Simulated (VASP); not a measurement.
La3Hf, 4 atoms in the cell. Symmetry: Pm-3m, No. 221, cubic system. The conventional cell has a = 5.050 Å, b = 5.050 Å, c = 5.050 Å, α = 90.00°, β = 90.00°, γ = 90.00°. Within 4.7 Å of Hf (site symmetry m-3m) lie 12 La at 3.57 Å. La (site symmetry 4/mmm) has 4 Hf at 3.57 Å and 8 La at 3.57 Å within 4.7 Å. 

```yaml
Program: VASP 6.6.1
Task: relaxation of cell and atoms
Functional: PBE
Potentials_or_basis: VASP PAW PBE potentials, release 64 (Hf_pv, La)
Cutoff: 500 eV
k_mesh: 5 × 5 × 5
Occupations: methfessel-paxton, width 0.1 eV
Spin: no spin polarisation
Dipole_correction: no
Further_INCAR_settings: ALGO = Normal; EDIFF = 1e-07; IBRION = 2; EDIFFG = -0.01; NSW = 80; ISIF = 3
```

Potentials or basis: VASP PAW PBE potentials, release 64 (Hf_pv, La).

Run with:

```bash
$ cat potpaw_PBE.64/Hf_pv/POTCAR potpaw_PBE.64/La/POTCAR > POTCAR
$ mpirun -np 1 vasp_std > vasp.out
```

Hardware: 1 thread of Intel Xeon 8481C (shared host).

Task: Estimate the wall time of this run.

Result: Wall time 90 s on 1 thread of Intel Xeon 8481C, with other jobs on the host, peak memory 0.26 GiB. Counts: scf iterations 25, k points 10, ion steps 2.
